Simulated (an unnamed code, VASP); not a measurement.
One calculation of ZrB2, two programs

```
Zr B
1.0
     3.07227    0.00000    0.00000
     0.00000    5.04965    0.00000
     0.00000    0.00000    4.61197
Zr B
2 4
Cartesian
  0.0000 0.0000 4.0834
  1.5361 2.5248 0.5286
  0.0000 4.1157 1.8868
  0.0000 0.9339 1.8868
  1.5361 1.5909 2.7252
  1.5361 3.4588 2.7252
```

Alike in both runs: task relaxation of cell and atoms; functional PBE; k mesh 12 × 8 × 8; occupations gaussian, width 0.1 eV; no spin polarisation.

|  | VASP | unnamed code |
| --- | --- | --- |
| version | VASP 6.6.1 | unnamed code |
| potentials or method | VASP PAW PBE potentials, release 64 (Zr_sv, B) | scalar-relativistic, plane waves, PAW |
| plane-wave cutoff (eV) | 600 | 420 |
| valence electrons in the cell | 36 | 36 |

```tsv
	VASP	unnamed code	unnamed code less VASP
gap on the k mesh at the Fermi level, each at its own relaxed structure (eV)	none	none	-
relaxed volume (Å³/atom)	11.95	11.95	-0.002
relaxed length of the cell vector where the two differ most in proportion (Å)	5.056	5.056	-0.0005
```

A gap of «none» marks a metal or a gap that the smearing closes.

Run times:

|  | VASP | unnamed code |
| --- | --- | --- |
| wall time | not given | 282 s |
| run on | 1 core | 1 thread |
| processor | Intel Xeon 8259CL | not recorded |
| launch command | `mpirun -np 1 vasp_std > vasp.out` | `dft run input.yaml --threads 1 --pin off --max-ram 2560MiB --backend cpu --events-out ev --progress --plain --runs-dir out` |

Each run was timed once on a host shared with other jobs, which can slow it. The unnamed code's time covers its whole relaxation, of 8 steps. The unnamed code was a development build.
